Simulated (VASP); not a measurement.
# H5NO in VASP: a series of runs

H5NO is run at these levels: PBE; tasks: single point.

All numbers are computed with VASP 6.6.1; they aren't measurements. Logs are shortened: lines on timing, memory, paths and dates and some standing lists are left out, and cuts for length are marked.

### 1 The cell of the first run

The cell holds a disordered packing, 35 atoms: a = 7.014 Å, b = 7.014 Å, c = 7.014 Å, α = 90.00°, β = 90.00°, γ = 90.00°.

### 2 Single point, PBE

INCAR reads:

```
SYSTEM = H5NO
PREC     = Accurate       ! precision mode
ENCUT    = 520            ! plane-wave cutoff, eV
EDIFF    = 1E-6           ! SCF threshold, eV
ISMEAR   = -1             ! smearing method
SIGMA    = 0.02           ! smearing width, eV
LREAL    = Auto         
LASPH    = .TRUE.         ! aspherical terms in the spheres
NELM     = 120            ! most SCF steps
ALGO     = Normal         ! electronic algorithm
ISIF     = 2              ! what is computed and relaxed
LWAVE    = .FALSE.        ! write WAVECAR
LCHARG   = .TRUE.         ! write CHGCAR
GGA      = PE             ! functional
LELF     = .TRUE.         ! ELF
LVHAR    = .TRUE.       
NBANDS   = 63             ! bands
GGA_COMPAT= .FALSE.
```

KPOINTS reads:

```
regular mesh
0
G
  1 1 1
  0 0 0
```

POSCAR reads:

```
H5NO
1.0
    7.0135790000      0.0000000000      0.0000000000
    0.0000000000      7.0135790000      0.0000000000
    0.0000000000      0.0000000000      7.0135790000
O H N
5 25 5
Direct
    0.2125590943      0.3278354746      0.8775405538
    0.2353149512      0.4072100706      0.5076295569
    0.8482259913      0.0825256264      0.1543862271
    0.1522475187      0.8198809766     -0.0409776521
    0.8253560700      0.8279367781      0.6667494584
    0.0998206479      0.2590688720      0.8942652532
    0.2309234700      0.3378303716      0.7408343158
    0.3526159754      0.4879962142      0.4960662737
    0.2394212712      0.2878131122      0.4407022435
    0.8870079028      0.0675261518      0.2921190451
    0.9131429189     -0.0318382384      0.0948731026
    0.2710884129      0.7722162964     -0.0909093631
    0.0945736834      0.7188626520      0.0477930027
    0.9189744637      0.7834801604      0.7565181771
    0.8260832308      0.9684926911      0.6455905038
    0.6460182455      0.2684364146      0.7082546586
    0.7949864114      0.3275075393      0.5342921210
    0.6204820677      0.1751744723      0.5130903922
    0.5285888988      0.6919577009      0.2994619438
    0.3996960753      0.8222478138      0.4528643650
    0.6118274279      0.7360008350      0.5040650430
    0.9080385350      0.5194922592      0.1852834338
    1.0931223559      0.5308559296      0.3287052160
    0.9138985959      0.6913160884      0.3257110243
    0.6177160049      0.5783780292     -0.0551359014
    0.6670061034      0.3713082864      0.0661716365
    0.4579117167      0.4610770050      0.0528403544
    0.2771480866     -0.0264629514      0.1775555676
    0.3227310906      0.1922128488      0.1198104420
    0.4994454329      0.0687951187      0.2111903209
    0.7309249671      0.2135999324      0.5979115656
    0.4882100850      0.7041055644      0.4406166951
    1.0013289934      0.6107438157      0.2361276604
    0.5999219514      0.5038511721      0.0646745406
    0.3533859104      0.0943312965      0.2185332196
```

Potentials or basis: VASP PAW PBE potentials, release 64 (O, H, N).

Run with:

```bash
$ cat potpaw_PBE.64/O/POTCAR potpaw_PBE.64/H/POTCAR potpaw_PBE.64/N/POTCAR > POTCAR
$ mpirun -np 1 vasp_gam > vasp.out
```

OUTCAR:

```text
SYSTEM = H5NO
   PREC = Accurate
   ENCUT = 520
   EDIFF = 1E-6
   ISMEAR = -1
   LREAL = Auto
   LASPH = .TRUE.
   NELM = 120
   ISIF = 2
   GGA = PE

 ion  position               nearest neighbor table
   1  0.213  0.328  0.878-   6 0.93   7 0.97
   2  0.235  0.407  0.508-   9 0.96   8 1.00
   3  0.848  0.083  0.154-  10 1.01  11 1.01
   4  0.152  0.820  0.959-  12 0.96  13 1.03
   5  0.825  0.828  0.667-  14 0.96  15 1.00
   6  0.100  0.259  0.894-   1 0.93
   7  0.231  0.338  0.741-   1 0.97
   8  0.353  0.488  0.496-   2 1.00
   9  0.239  0.288  0.441-   2 0.96
  10  0.887  0.068  0.292-   3 1.01
  11  0.913  0.968  0.095-   3 1.01
[... 17 lines left out ...]
  29  0.323  0.192  0.120-  35 1.00
  30  0.499  0.069  0.211-  35 1.04
  31  0.731  0.214  0.598-  18 1.01  17 1.02  16 1.05
  32  0.488  0.704  0.441-  21 1.00  19 1.03  20 1.04
  33  0.001  0.611  0.236-  22 0.98  24 1.04  23 1.07
  34  0.600  0.504  0.065-  25 1.00  26 1.04  27 1.04
  35  0.353  0.094  0.219-  29 1.00  30 1.04  28 1.04

  LATTYP: Found a simple cubic cell.
 ALAT       =     7.0135790000

  Lattice vectors:

 A1 = (   7.0135790000,   0.0000000000,   0.0000000000)
 A2 = (   0.0000000000,   7.0135790000,   0.0000000000)
 A3 = (   0.0000000000,   0.0000000000,   7.0135790000)

Analysis of symmetry for initial positions (statically):
=====================================================================
 Subroutine PRICEL returns:
 Original cell was already a primitive cell.

 Routine SETGRP: Setting up the symmetry group for a
 simple cubic supercell.

 Subroutine GETGRP returns: Found  1 space group operations
 (whereof  1 operations were pure point group operations)
 out of a pool of 48 trial point group operations.

The static configuration has the point symmetry C_1 .

Analysis of symmetry for dynamics (positions and initial velocities):
=====================================================================
 Subroutine PRICEL returns:
 Original cell was already a primitive cell.

 Routine SETGRP: Setting up the symmetry group for a
 simple cubic supercell.

 Subroutine GETGRP returns: Found  1 space group operations
 (whereof  1 operations were pure point group operations)
 out of a pool of 48 trial point group operations.

The dynamic configuration has the point symmetry C_1 .

 Subroutine INISYM returns: Found  1 space group operations
 (whereof  1 operations are pure point group operations),
 and found     1 'primitive' translations

----------------------------------------------------------------------------------------

                                     Primitive cell

  volume of cell :     345.0000

  direct lattice vectors                    reciprocal lattice vectors
     7.013579000  0.000000000  0.000000000     0.142580557  0.000000000  0.000000000
     0.000000000  7.013579000  0.000000000     0.000000000  0.142580557  0.000000000
     0.000000000  0.000000000  7.013579000     0.000000000  0.000000000  0.142580557

  length of vectors
     7.013579000  7.013579000  7.013579000     0.142580557  0.142580557  0.142580557

  position of ions in fractional coordinates (direct lattice)
     0.212559094  0.327835475  0.877540554
     0.235314951  0.407210071  0.507629557
     0.848225991  0.082525626  0.154386227
     0.152247519  0.819880977  0.959022348
     0.825356070  0.827936778  0.666749458
     0.099820648  0.259068872  0.894265253
[... 27 lines left out ...]
     0.599921951  0.503851172  0.064674541
     0.353385910  0.094331297  0.218533220

  ion indices of the primitive-cell ions
   primitive index   ion index
                 1           1
                 2           2
                 3           3
                 4           4
                 5           5
                 6           6
[... 27 lines left out ...]
                34          34
                35          35

----------------------------------------------------------------------------------------

 KPOINTS: regular mesh

Automatic generation of k-mesh.
 Grid dimensions read from file:
 generate k-points for:    1    1    1

 Generating k-lattice:

  Cartesian coordinates                     Fractional coordinates (reciprocal lattice)
     0.142580557  0.000000000  0.000000000     1.000000000  0.000000000  0.000000000
     0.000000000  0.142580557  0.000000000     0.000000000  1.000000000  0.000000000
     0.000000000  0.000000000  0.142580557     0.000000000  0.000000000  1.000000000

  Length of vectors
     0.142580557  0.142580557  0.142580557

  Shift w.r.t. Gamma in fractional coordinates (k-lattice)
     0.000000000  0.000000000  0.000000000

 Subroutine IBZKPT returns following result:
 ===========================================

 Found      1 irreducible k-points:

 Following reciprocal coordinates:
            Coordinates               Weight
  0.000000  0.000000  0.000000      1.000000
   k-points           NKPTS =      1   k-points in BZ     NKDIM =      1   number of bands    NBANDS=     63
   number of dos      NEDOS =    301   number of ions     NIONS =     35
   total plane-waves  NPLWV = 157464
   dimension x,y,z NGX =    54 NGY =   54 NGZ =   54
   dimension x,y,z NGXF=   108 NGYF=  108 NGZF=  108
   ions per type =               5  25   5
   NGX,Y,Z   is equivalent  to a cutoff of  12.80, 12.80, 12.80 a.u.
   NGXF,Y,Z  is equivalent  to a cutoff of  25.60, 25.60, 25.60 a.u.
 SYSTEM =  H5NO
   PREC   = accura    normal or accurate (medium, high low for compatibility)
   ISTART =      0    job   : 0-new  1-cont  2-samecut
   ICHARG =      2    charge: 1-file 2-atom 10-const
   ISPIN  =      1    spin polarized calculation?
   LNONCOLLINEAR =      F non collinear calculations
   LSORBIT =      F    spin-orbit coupling
   LASPH  =      T    aspherical Exc in radial PAW
   ENCUT  =  520.0 eV  38.22 Ry    6.18 a.u.  13.04 13.04 13.04*2*pi/ulx,y,z
   NELM   =    120;   NELMIN=  2; NELMDL= -5     # of ELM steps
   EDIFF  = 0.1E-05   stopping-criterion for ELM
   LREAL  =      T    real-space projection
   EDIFFG = 0.1E-04   stopping-criterion for IOM
   NSW    =      0    number of steps for IOM
   IBRION =     -1    ionic relax: 0-MD 1-quasi-New 2-CG
   NFREE  =      0    steps in history (QN), initial steepest desc. (CG)
   ISIF   =      2    stress and relaxation
   ISYM   =      2    0-nonsym 1-usesym 2-fastsym
   POTIM  = 0.5000    time-step for ionic-motion
   TEBEG  =    0.0;   TEEND  =   0.0 temperature during run
   PSTRESS=    0.0 pullay stress
   NELECT =      80.0000    total number of electrons
   NUPDOWN=      -1.0000    fix difference up-down
   EMIN   =  10.00;   EMAX   =-10.00  energy-range for DOS
   EFERMI =   0.00;   METHOD = LEGACY
   ISMEAR =    -1;   SIGMA  =   0.02  broadening in eV -4-tet -1-fermi 0-gaus
   EFERMI_NEDOS =   21; number of points for ismear=-14 and -15
   IALGO  =     38    algorithm
   IMIX   =      4    mixing-type and parameters
     AMIX     =   0.40;   BMIX     =  1.00
     AMIX_MAG =   1.60;   BMIX_MAG =  1.00
  volume/ion in A,a.u.               =       9.86        66.52
  Fermi-wavevector in a.u.,A,eV,Ry     =   1.005770  1.900629 13.763277  1.011572
  Thomas-Fermi vector in A             =   2.138470
   LORBIT       =      0    0 simple, 1 ext, 2 COOP (PROOUT), +10 PAW based schemes
   GGA     = PE    functional components
   LHFCALC =     F    Hartree Fock is set to
   AEXX    =    0.0000 exact exchange contribution
   IVDW    =     0    specifies the selected vdW correction
   LEPSILON=     F    determine dielectric tensor
   LRPA    =     F    only Hartree local field effects (RPA)
 non-spin polarized calculation
  energy-cutoff  :      520.00
  volume of cell :      345.00
 maximum number of plane-waves:      4658
 NGX is ok and might be reduce to    54
   NGX = 27   NGY = 27   NGZ = 27

 number of electron      79.9999995 magnetization

 Free energy of the ion-electron system (eV)
  ---------------------------------------------------
  ext. energy  EPLUGINS =         0.00000000
  ---------------------------------------------------
  free energy    TOTEN  =      -171.24231367 eV

  energy without entropy =     -171.24231367  energy(sigma->0) =     -171.24231367

 E-fermi :  -2.4425     XC(G=0):  -6.6972

 val. band max:       -2.9554881159   @ k =   0.0000   0.0000   0.0000
 cond. band min:       0.8927181388   @ k =   0.0000   0.0000   0.0000
 fundamental gap:      3.8482062547
 Fermi energy:        -2.4425053959

 k-point     1 :       0.0000    0.0000    0.0000
  band No.  band energies     occupation
      1     -22.1318      2.00000
      2     -22.0609      2.00000
      3     -21.6748      2.00000
      4     -21.5615      2.00000
      5     -21.3997      2.00000
      6     -18.8196      2.00000
[... 44 lines left out ...]
     51       5.6126      0.00000
     52       5.8989      0.00000
 [bands above 52 left out]

------------------------ aborting loop because EDIFF is reached ----------------------------------------

  FORCE on cell =-STRESS in cart. coord.  units (eV):
  Direction    XX          YY          ZZ          XY          YZ          ZX
  --------------------------------------------------------------------------------------
  -------------------------------------------------------------------------------------
  Total        0.8479182      0.2840942      3.3132260      3.5966377      0.1662489      1.7940953
  in kB        3.9377255      1.3193314     15.3865963     16.7027581      0.7720584      8.3317648
  external PRESSURE =       6.8812177 kB  Pullay stress =       0.0000000 kB

 VOLUME and BASIS-vectors are now :
 -----------------------------------------------------------------------------
  energy-cutoff  :      520.00
  volume of cell :      345.00
      direct lattice vectors                 reciprocal lattice vectors
     7.013579000  0.000000000  0.000000000     0.142580557  0.000000000  0.000000000
     0.000000000  7.013579000  0.000000000     0.000000000  0.142580557  0.000000000
     0.000000000  0.000000000  7.013579000     0.000000000  0.000000000  0.142580557

 POSITION                                       TOTAL-FORCE (eV/Angst)
 -----------------------------------------------------------------------------------
      1.49080      2.29930      6.15470         1.698589      0.906090      0.955686
      1.65040      2.85600      3.56030        -0.623223      0.573097      0.962374
      5.94910      0.57880      1.08280         0.993986     -1.373740      0.897193
      1.06780      5.75030      6.72618        -0.790571      0.109196     -0.056473
      5.78870      5.80680      4.67630        -0.852149     -0.105605     -0.890344
      0.70010      1.81700      6.27200        -1.813913     -1.151843      0.332658
[... 27 lines left out ...]
      4.20760      3.53380      0.45360        -1.397021     -1.483754      0.967967
      2.47850      0.66160      1.53270         0.521751     -0.977241      1.186258
 -----------------------------------------------------------------------------------
    total drift:                                0.001749      0.003373     -0.004479

  FREE ENERGIE OF THE ION-ELECTRON SYSTEM (eV)
  ---------------------------------------------------
  free  energy   TOTEN  =      -171.2423136731 eV

  energy  without entropy=     -171.2423136730  energy(sigma->0) =     -171.24231367
```

Run time: 29 s. Hardware: 1 thread of Intel Xeon 6975P-C (Granite Rapids), shared host; peak memory 0.36 GiB.

Results:

```yaml
Free_energy: -171.2423 eV
Pressure: 0.7 GPa
Largest_force: 2.256 eV/Å
Band_gap_on_the_k_mesh: 3.85 eV
```

Forces on the atoms (eV/Å):
```
O    1.699  0.906  0.956
O   -0.623  0.573  0.962
O    0.994 -1.374  0.897
O   -0.791  0.109 -0.056
O   -0.852 -0.106 -0.890
H   -1.814 -1.152  0.333
H   -0.045  0.360 -0.994
H    0.187  0.190 -0.528
H    0.881 -0.834 -0.864
H   -0.409  0.248 -1.349
H   -0.593  1.289  0.368
H    0.161 -0.222 -0.156
H    0.442  0.049  0.269
H    0.821  0.455  0.386
H    0.222 -0.207  0.606
H    1.062 -0.137 -0.205
H   -0.018  0.154  0.005
H   -0.140 -0.272 -0.888
H   -0.426 -0.228  0.091
H    0.456 -0.526 -0.070
H    0.845  0.323  1.050
H   -1.118 -1.339 -0.877
H   -0.730  0.870 -0.678
H    0.750 -0.206 -0.202
H    0.800  0.234 -1.073
H    0.158  0.837 -0.462
H    0.444  0.328  0.199
H    0.672  0.543 -0.022
H   -0.188  0.653 -0.903
H   -0.936 -0.080 -0.124
N   -0.922  0.239  0.977
N   -0.986  0.088 -0.720
N    0.873  0.698  1.807
N   -1.397 -1.484  0.968
N    0.522 -0.977  1.186
```

Caveat: the k points lie up to 0.90 Å⁻¹ apart; the atoms stand as in a frame of molecular dynamics.

### 3 Single point, PBE

INCAR reads:

```
SYSTEM = H5NO
ALGO = Normal ; EDIFF = 1E-6
ENCUT = 520 ; GGA = PE
GGA_COMPAT = .False. ; ISIF = 2
ISMEAR = -1 ; LASPH = .True.
LCHARG = .False. ; LREAL = Auto
LWAVE = .False. ; NBANDS = 63
NELM = 120 ; PREC = Accurate
SIGMA = 0.02
```

KPOINTS reads:

```
k-points
0
Gamma
  1 1 1
  0 0 0
```

POSCAR reads:

```
H5NO
1.0
    7.0135790000      0.0000000000      0.0000000000
    0.0000000000      7.0135790000      0.0000000000
    0.0000000000      0.0000000000      7.0135790000
O H N
5 25 5
Direct
    0.1944371055      0.3174556100      0.8986282182
    0.2752802813      0.3862649868      0.5139601336
    0.8825023572      0.0869741397      0.1669190580
    0.1353089485      0.8284500681     -0.0289153369
    0.8752735230      0.8204940730      0.6739355185
    0.0846928508      0.2343596615      0.9270872974
    0.2032485839      0.3415802403      0.7557339840
    0.3501493317      0.5119212317      0.5325241221
    0.3416515306      0.3143188378      0.4163637424
    0.8820746155      0.0602973175      0.3051366499
    0.9657694025     -0.0197331491      0.1107708347
    0.2652426101      0.8713668157     -0.0141725074
    0.1035990327      0.7386243172      0.0831244647
    0.9680221753      0.8106702726      0.7808424201
    0.8721652668      0.9540207646      0.6530189508
    0.6883931870      0.2381523043      0.7414901864
    0.8372045143      0.3234439934      0.5995797581
    0.6362372193      0.2435988815      0.5245110948
    0.5216737418      0.6991152449      0.3287622482
    0.3915689835      0.8334261295      0.4514243013
    0.5846943479      0.7676822347      0.5527563032
    0.8631826917      0.5370296677      0.2344737259
    1.0824715883      0.4875114403      0.3181257387
    0.9715866892      0.6818629975      0.3742454459
    0.6803516436      0.6055966576     -0.0662001526
    0.7190194906      0.4074524576      0.0198044394
    0.5010851093      0.4883384075      0.0210734063
    0.3075747774      0.0227273408      0.2463934605
    0.3432912070      0.2107768373      0.0920785237
    0.5274054801      0.1015316146      0.2074404523
    0.7477922470      0.2130866424      0.6142798135
    0.4769747371      0.7165813631      0.4647555834
    0.9968947381      0.5965000180      0.2583702272
    0.6401724426      0.5267068354      0.0441857146
    0.3832422790      0.1408410742      0.2141132224
```

Potentials or basis: VASP PAW PBE potentials, release 64 (O, H, N).

Run with:

```bash
$ cat potpaw_PBE.64/O/POTCAR potpaw_PBE.64/H/POTCAR potpaw_PBE.64/N/POTCAR > POTCAR
$ mpirun -np 1 vasp_gam > vasp.out
```

Run time: 28 s. Hardware: 1 thread of Intel Xeon 6975P-C (Granite Rapids), shared host; peak memory 0.36 GiB.

The run converged. Its results:

- Free energy: -171.5955 eV
- Pressure: 0.3 GPa
- Largest force: 2.235 eV/Å
- Band gap on the k mesh: 4.12 eV

Forces in eV/Å, atoms in the order of the input:
```
O   -0.287  0.000 -0.730
O   -0.169  1.442  1.483
O    0.736 -1.256 -0.058
O   -0.620 -0.173  0.610
O    0.483 -1.665  0.598
H    0.427  0.470 -0.324
H   -0.026 -0.523  0.824
H   -0.397 -0.743 -0.660
H    0.265 -0.769 -0.822
H    0.009  0.224 -0.515
H   -0.857  1.164  0.397
H    0.327  0.147 -0.056
H   -0.112 -0.397 -0.248
H   -0.079 -0.228 -0.357
H   -0.539  1.835 -0.422
H   -0.412 -0.145  1.096
H    0.786  0.708 -0.322
H    0.141 -0.152 -0.144
H    0.820 -0.436 -0.340
H   -0.458  0.003  0.322
H    0.078 -0.500 -0.611
H    0.539  0.338 -0.315
H   -0.458  0.793 -0.481
H    0.064  0.163  0.217
H    0.182  1.277 -1.039
H    0.042 -0.553  0.376
H    0.022  0.015 -0.085
H   -0.405 -0.002 -0.301
H   -0.315 -0.359 -0.130
H   -1.070  0.304 -0.165
N   -0.412 -0.386 -0.731
N   -0.191  0.913  0.929
N    0.295 -0.756  0.744
N   -0.545 -0.795  0.598
N    2.134  0.043  0.662
```

Stress tensor (GPa, compression positive):
```
-0.31  0.05  0.22
 0.05  1.18  0.05
 0.22  0.05  0.03
```

Levels at points of the mesh, in eV from the valence-band top:
```csv
k point,band 37,band 38,band 39,band 40,band 41,band 42,band 43,band 44
"(0.00, 0.00, 0.00)",-0.40,-0.29,-0.12,0.00,4.12,6.79,6.96,7.19
```

Caveat: the k points lie up to 0.90 Å⁻¹ apart; the atoms stand as in a frame of molecular dynamics.

(Continued in part 2 of 2.)
